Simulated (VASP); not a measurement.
Write the native input for VASP 6.6.1 that does the following.

```
Task                   : single point
Functional             : PBE
Dispersion             : D3(BJ)
Potentials or basis    : VASP PAW PBE potentials, release 64 (B, P)
Cutoff                 : 420 eV
k mesh                 : 12 × 12 × 1
Occupations            : gaussian, width 0.04 eV
Spin                   : no spin polarisation
Dipole correction      : yes
Further INCAR settings : ALGO = Normal; EDIFF = 1e-06; NBANDS = 11; NELMDL = -8
```

The structure of BP lies in POSCAR:

```
BP
1.0
    3.2060716094      0.0000000000      0.0000000000
   -1.6030358047      2.7765394601      0.0000000000
    0.0000000000      0.0000000000     18.2000000000
B P
1 1
Direct
    0.0000000000      0.0000000000      0.6029593912
    0.6666666667      0.3333333333      0.6025764099
```

The input as run:

INCAR

```
ALGO = Normal ; DIPOL = 0.5 0.5 0.603
EDIFF = 1E-6 ; ENCUT = 420
GGA = PE ; GGA_COMPAT = F
IDIPOL = 3 ; ISIF = 2
ISMEAR = 0 ; IVDW = 12
LASPH = T ; LCHARG = T
LDIPOL = T ; LELF = T
LREAL = F ; LVACPOTAV = T
LVHAR = T ; LWAVE = F
NBANDS = 11 ; NELM = 120
NELMDL = -8 ; PREC = Accurate
SIGMA = 0.04
```

KPOINTS

```
k-points
0
Gamma
  12 12 1
```

Potentials or basis: VASP PAW PBE potentials, release 64 (B, P).

Launch:

```sh
$ cat potpaw_PBE.64/B/POTCAR potpaw_PBE.64/P/POTCAR > POTCAR
$ mpirun -np 1 vasp_std > vasp.out
```

It gave:

* Largest force: 0.018 eV/Å
* Band gap on the k mesh: 0.90 eV
* Dispersion energy per atom: -0.129 eV

It took 46 s on 1 thread of Intel Xeon 8259CL, with other jobs on the host, peak memory 0.26 GiB.
